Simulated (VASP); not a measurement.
Runs of VASP 6.6.1 on BeTe. The cells are those of the table. 

```tsv
level	cell	smearing	pressure (GPa)	largest force (eV/Å)
PBEsol	a = 7.754 Å, angles 60.0°, 16 atoms	fermi-dirac 0.19 eV	2.6	2.58
r2SCAN	a = 7.607 Å, angles 60.0°, 16 atoms	fermi-dirac 0.146 eV	(c)	1.95
PBEsol	a = 7.672 Å, angles 60.0°, 16 atoms	fermi-dirac 0.19 eV	3.8	(b)
PBEsol	a = 7.607 Å, angles 60.0°, 16 atoms	fermi-dirac 0.19 eV	4.4	(a)
r2SCAN	a = 7.592 Å, angles 60.0°, 16 atoms	fermi-dirac 0.146 eV	3.7	1.02
```

Alike in all rows: task single point; potentials or basis VASP PAW PBE potentials, release 64 (Be, Te); no spin polarisation; k mesh 2 × 2 × 2; cutoff (eV) 520.

Problem. Fill in the values left out.

Solution. (a) 2.61; (b) 2.29; (c) 7.2.

Caveats: all runs use coarse meshes; the PAW data sets were made with another functional, which shifts forces and pressure a little.

Timing: 5 timed runs behind this (inputs of 16 atoms) took 4.4 to 18 min of wall time each (median 5 min), on one MPI rank of Intel Xeon Platinum 8259CL (Skylake/Cascade Lake). The hosts were shared with other jobs, which can slow a run.
